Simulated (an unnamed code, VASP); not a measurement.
**Cu3O2 in VASP and in the unnamed code**

The input INCAR:

```
SYSTEM = Cu3O2
ALGO = Normal ; EDIFF = 1E-6
ENCUT = 520 ; GGA = PE
ISIF = 2 ; ISMEAR = 0
LASPH = .TRUE. ; LCHARG = .FALSE.
LREAL = .FALSE. ; LWAVE = .FALSE.
NBANDS = 30 ; NELM = 60
PREC = Accurate ; SIGMA = 0.15
```

File KPOINTS:

```
k-points
0
G
  14 14 14
  0 0 0
```

POSCAR

```
Cu3O2
1.0
   -2.0943500000      2.0943500000      3.4749500000
    2.0943500000     -2.0943500000      3.4749500000
    2.0943500000      2.0943500000     -3.4749500000
Cu O
3 2
Direct
    0.2500000000      0.7500000000      0.5000000000
    0.7500000000      0.2500000000      0.5000000000
    0.0000000000      0.0000000000      0.0000000000
    0.0000000000      0.5000000000      0.5000000000
    0.5000000000      0.0000000000      0.5000000000
```

Input for the unnamed code:

```yaml
crystal:
  lattice:
    - [-2.09435, 2.09435, 3.47495]
    - [2.09435, -2.09435, 3.47495]
    - [2.09435, 2.09435, -3.47495]
  atoms:
    - { symbol: Cu, position: [0.25, 0.75, 0.5] }
    - { symbol: Cu, position: [0.75, 0.25, 0.5] }
    - { symbol: Cu, position: [0.0, 0.0, 0.0] }
    - { symbol: O, position: [0.0, 0.5, 0.5] }
    - { symbol: O, position: [0.5, 0.0, 0.5] }
basis:
  ecutwfc: 520.0
kpoints:
  mp_grid: { grid: [14, 14, 14] }
hamiltonian:
  xc: pbe
  pseudopotentials: { kind: paw, paw: { folder: soft_1 } }
scf:
  occupations: { method: gaussian, width: 0.15 }
output:
  forces: true
  stress: true
  eigenvalues: true
```

Alike in both runs: task single point; functional PBE; k mesh 14 × 14 × 14; occupations gaussian, width 0.15 eV; no spin polarisation.

|  | VASP | unnamed code |
| --- | --- | --- |
| version | VASP 6.6.1 | unnamed code |
| potentials or method | VASP PAW PBE potentials, release 64 (Cu, O) | scalar-relativistic, plane waves, PAW |
| plane-wave cutoff (eV) | 520 | 520 |
| valence electrons in the cell | 45 | 69 |

|  | VASP | unnamed code | unnamed code less VASP |
| --- | --- | --- | --- |
| gap on the k mesh at the Fermi level (eV) | none | none | - |
| pressure (GPa) | 10.0 | 9.1 | -0.92 |
| traceless stress, the component that is largest in VASP (GPa) | 20.72 | 19.34 | -1.379 |

A gap of «none» marks a metal or a gap that the smearing closes. VASP's potentials hold 45 valence electrons a cell and the unnamed code's 69, so a difference there can come from the potentials and not from the codes.

Time and hardware:

|  | VASP | unnamed code |
| --- | --- | --- |
| wall time | not given | 15 s |
| run on | 1 core | 4 threads |
| processor | Intel Xeon 6975P-C (Granite Rapids) | Arm Neoverse V2 |
| launch command | `mpirun -np 1 vasp_std > vasp.out` | `dft run input.yaml --threads 4 --pin off --max-ram 8192MiB --backend cpu --events-out ev --progress --plain --runs-dir out` |

Each run was timed once on a host shared with other jobs, which can slow it. A run may also have computed things that aren't shown. The unnamed code was a development build. These times show the scale of the cost.
